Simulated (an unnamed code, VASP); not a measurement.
**ZrB: VASP beside the unnamed code**

```
Zr B
1.0
     2.45205    2.45205    0.00000
    -2.45205    2.45205    0.00000
     0.00000    0.00000    5.00218
Zr B
2 2
Cartesian
  0.0000 0.0000 0.0000
  0.0000 2.4521 2.5011
  0.0000 2.4521 0.0000
  0.0000 0.0000 2.5011
```

Change from the starting cell: strain along c alone, the other axes held, atoms relaxed: +2.0 %.

Alike in both runs: task single point; functional PBE; k mesh 12 × 12 × 10; occupations gaussian, width 0.1 eV; no spin polarisation.

|  | VASP | unnamed code |
| --- | --- | --- |
| version | VASP 6.6.1 | unnamed code |
| potentials or method | VASP PAW PBE potentials, release 64 (Zr_sv, B), cutoff 520 eV | scalar-relativistic, plane waves, PAW |
| valence electrons in the cell | 30 | 30 |

```tsv
	VASP	unnamed code	unnamed code less VASP
gap on the k mesh at the Fermi level (eV)	none	none	-
pressure (GPa)	-2.9	-3.0	-0.10
traceless stress, the component that is largest in VASP (GPa)	-3.46	-3.44	+0.014
```

A gap of «none» marks a metal or a gap that the smearing closes.
